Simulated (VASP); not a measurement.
GeCl2, 12 atoms in the cell. The typed cell holds 12 atoms: a = 3.978 Å, b = 3.988 Å, c = 23.539 Å, α = 90.11°, β = 94.30°, γ = 118.99°. 

```yaml
Program: VASP 6.6.1
Task: single point
Functional: PBE
Dispersion: D3(BJ)
Potentials_or_basis: VASP PAW PBE potentials, release 64 (Ge_d, Cl)
Cutoff: 520 eV
k_mesh: 6 × 6 × 1
Occupations: gaussian, width 0.1 eV
Spin: no spin polarisation
Dipole_correction: no
Further_INCAR_settings: ALGO = Normal; EDIFF = 1e-07; NBANDS = 68
```

Potentials or basis: VASP PAW PBE potentials, release 64 (Ge_d, Cl).

Launch:

```bash
$ cat potpaw_PBE.64/Ge_d/POTCAR potpaw_PBE.64/Cl/POTCAR > POTCAR
$ mpirun -np 1 vasp_std > vasp.out
```

Hardware: 1 thread of AMD EPYC 7R43 64-Core Processor (Zen 3) (shared host).

Question: How long does it take, and how much memory?

Answer: Wall time 21 min on 1 thread of AMD EPYC 7R43 64-Core Processor (Zen 3), with other jobs on the host, peak memory 0.54 GiB. Counts: scf iterations 16, k points 20.
